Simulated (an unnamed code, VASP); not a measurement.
Two plane-wave programs on CrCu3Ni

```xyz
5
Lattice="3.8411 0.0000 0.0000 0.0000 3.8411 0.0000 0.0000 0.0000 3.8411" Properties=species:S:1:pos:R:3 pbc="T T T"
Cr    0.0000    0.0000    0.0000
Cu    0.0000    1.9206    1.9206
Cu    1.9206    0.0000    1.9206
Cu    1.9206    1.9206    0.0000
Ni    1.9206    1.9206    1.9206
```

Alike in both runs: task relaxation of cell and atoms; functional PBE; k mesh 4 × 4 × 4; occupations gaussian, width 0.1 eV; collinear spin.

```csv
,VASP,unnamed code
version,VASP 6.6.1,unnamed code
potentials or method,"VASP PAW PBE potentials, release 64 (Cr_pv, Cu, Ni), cutoff 600 eV","scalar-relativistic, plane waves, PAW"
valence electrons in the cell,55,89
```

The unnamed code gave:

```
gap on the k mesh at the Fermi level, each at its own relaxed structure (eV)  : none
net moment per atom (μB)                                                      : 0.97
size of the moment on the site where the two differ most (μB)                 : 4.02
relaxed volume (Å³/atom)                                                      : 16.56
relaxed length of the cell vector where the two differ most in proportion (Å) : 4.358
```

Problem. Estimate VASP's values.

Solution. gap on the k mesh at the Fermi level, each at its own relaxed structure (eV): none; net moment per atom (μB): 0.97; size of the moment on the site where the two differ most (μB): 3.90; relaxed volume (Å³/atom): 16.58; relaxed length of the cell vector where the two differ most in proportion (Å): 4.360.

Site moments also hang on the region over which each program counts them. A gap of «none» marks a metal or a gap that the smearing closes. VASP's potentials hold 55 valence electrons a cell and the unnamed code's 89, so a difference there can come from the potentials and not from the codes.

The k mesh is coarse, so the values compare programs but aren't converged. Noted on VASP's run: the volume moved by over 15 %.

Wall times: PBE cell relaxation in the unnamed code, 69 s on one thread of Arm Neoverse V1. Each time covers all that its run computed. The hosts were shared, and the unnamed code was a development build.
